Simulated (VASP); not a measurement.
GaN, 4 atoms in the cell. The typed cell holds 4 atoms: a = 3.152 Å, b = 3.152 Å, c = 5.138 Å, α = 90.00°, β = 90.00°, γ = 120.00°. 

```yaml
Program: VASP 6.6.1
Task: single point
Functional: LDA
Potentials_or_basis: VASP PAW LDA potentials, release 64 (Ga_d, N)
Cutoff: 600 eV
k_mesh: 12 × 12 × 4
Occupations: gaussian, width 0.05 eV
Spin: no spin polarisation
Dipole_correction: no
Further_INCAR_settings: ALGO = Normal; EDIFF = 1e-06; NBANDS = 26
```

Potentials or basis: VASP PAW LDA potentials, release 64 (Ga_d, N).

Run with:

```sh
$ cat potpaw_LDA.64/Ga_d/POTCAR potpaw_LDA.64/N/POTCAR > POTCAR
$ mpirun -np 1 vasp_std > vasp.out
```

Hardware: 1 thread of Oxide Virtual Turin-like Processor, with other jobs on the host.

Problem. How long does it take, and how much memory?

Solution. Run time: 7.1 min on 1 thread of Oxide Virtual Turin-like Processor, with other jobs on the host, peak memory 0.39 GiB. Counts: scf iterations 18, k points 292.
